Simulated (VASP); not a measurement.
Write the native input for VASP 6.6.1 that does the following.

```
Task                   : single point
Functional             : r2SCAN
Potentials or basis    : VASP PAW PBE potentials, release 64 (Ir, Mg, Mn_pv)
Cutoff                 : 520 eV
k mesh                 : 9 × 9 × 5
Occupations            : fermi-dirac, width 0.1 eV
Spin                   : no spin polarisation
Dipole correction      : no
Further INCAR settings : ALGO = Normal; EDIFF = 1e-07; NBANDS = 33
```

MgMnIr:

```xyz
6
Lattice="3.8452 0.0000 0.0000 0.0000 3.8452 0.0000 0.0000 0.0000 6.7460" Properties=species:S:1:pos:R:3 pbc="T T T"
Ir    0.0000    1.9226    4.4254
Ir    1.9226    0.0000    2.3206
Mg    0.0000    1.9226    1.3222
Mg    1.9226    0.0000    5.4238
Mn    0.0000    0.0000    0.0000
Mn    1.9226    1.9226    0.0000
```

The input as run:

POSCAR

```
MgMnIr
1.0
    3.8452260000      0.0000000000      0.0000000000
    0.0000000000      3.8452260000      0.0000000000
    0.0000000000      0.0000000000      6.7459660000
Ir Mg Mn
2 2 2
Direct
    0.0000000000      0.5000000000      0.6560000000
    0.5000000000      0.0000000000      0.3440000000
    0.0000000000      0.5000000000      0.1960000000
    0.5000000000      0.0000000000      0.8040000000
    0.0000000000      0.0000000000      0.0000000000
    0.5000000000      0.5000000000      0.0000000000
```

INCAR.step1

```
SYSTEM = MgMnIr
PREC = Accurate ; ENCUT = 520
ISMEAR = -1 ; SIGMA = 0.1
LREAL = .FALSE. ; LASPH = .TRUE.
NELM = 100 ; NBANDS = 33
GGA = PE ; ALGO = Normal
EDIFF = 1E-4 ; LWAVE = .TRUE.
LCHARG = .FALSE.
```

INCAR.step2

```
SYSTEM = MgMnIr
PREC = Accurate ; ENCUT = 520
EDIFF = 1E-7 ; ISMEAR = -1
SIGMA = 0.1 ; LREAL = .FALSE.
LASPH = .TRUE. ; NELM = 100
ALGO = Normal ; ISIF = 2
LWAVE = .FALSE. ; LCHARG = .TRUE.
METAGGA = R2SCAN ; LMIXTAU = .TRUE.
LELF = .TRUE. ; LVHAR = .TRUE.
NBANDS = 33 ; ISTART = 1
```

KPOINTS

```
Automatic mesh
0
G
  9 9 5
  0 0 0
```

Potentials or basis: VASP PAW PBE potentials, release 64 (Ir, Mg, Mn_pv).

Launch:

```sh
$ cat potpaw_PBE.64/Ir/POTCAR potpaw_PBE.64/Mg/POTCAR potpaw_PBE.64/Mn_pv/POTCAR > POTCAR
$ cp INCAR.step1 INCAR
$ mpirun -np 1 vasp_std > vasp.out
$ cp INCAR.step2 INCAR
$ mpirun -np 1 vasp_std > vasp.out
```

Results of the run:

- Pressure: -12.7 GPa
- Largest force: 5.614 eV/Å
- Band gap on the k mesh: zero (bands 24 and 25 overlap by 0.47 eV)

Caveat: the stress differs along the axes, from -17 to -10 GPa; the PAW data sets were made with another functional, which shifts forces and pressure a little; spin-orbit coupling is left out, which moves the levels of the heavy elements; the run has no spin polarisation.

Wall time 5 min on 1 thread of Intel(R) Xeon(R) 6975P-C (Granite Rapids) (shared host), peak memory 0.31 GiB.
